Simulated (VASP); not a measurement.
Here is a VASP 6.6.1 calculation.

The input INCAR:

```
ALGO = Normal
DIPOL = 0.5 0.5 0.661
EDIFF = 1E-6
ENCUT = 520
GGA = PE
IDIPOL = 3
ISIF = 2
ISMEAR = 0
IVDW = 12
LASPH = True
LCHARG = False
LDIPOL = True
LREAL = False
LWAVE = False
NBANDS = 8
NELM = 60
PREC = Accurate
SIGMA = 0.1
```

The input KPOINTS:

```
k-points
0
Gamma
  4 3 1
```

The input POSCAR:

```
H
1.0
    6.0074565198      0.0000000000      0.0000000000
   -3.0037282599      8.2194200708      0.0000000000
    0.0000000000      0.0000000000     24.7129271105
H
2
Direct
    0.4617129087      0.3036266414      0.6617771139
    0.3236870571      0.2918872859      0.6609390738
```

Potentials or basis: VASP PAW PBE potentials, release 64 (H).

Launch:

```console
$ cat potpaw_PBE.64/H/POTCAR > POTCAR
$ mpirun -np 1 vasp_std > vasp.out
```

(1) Predict the gap between the frontier levels.

(2) What does it give for the dispersion energy per atom?

Answers

(1) 9.80 eV, direct.

(2) -0.001 eV.

Run time: the PBE+D3(BJ) single point behind this (2 atoms in its input) needed 2.9 min of wall time on one MPI rank of AMD EPYC 7R13 (Zen 3). The host was shared with other jobs, which can slow a run.
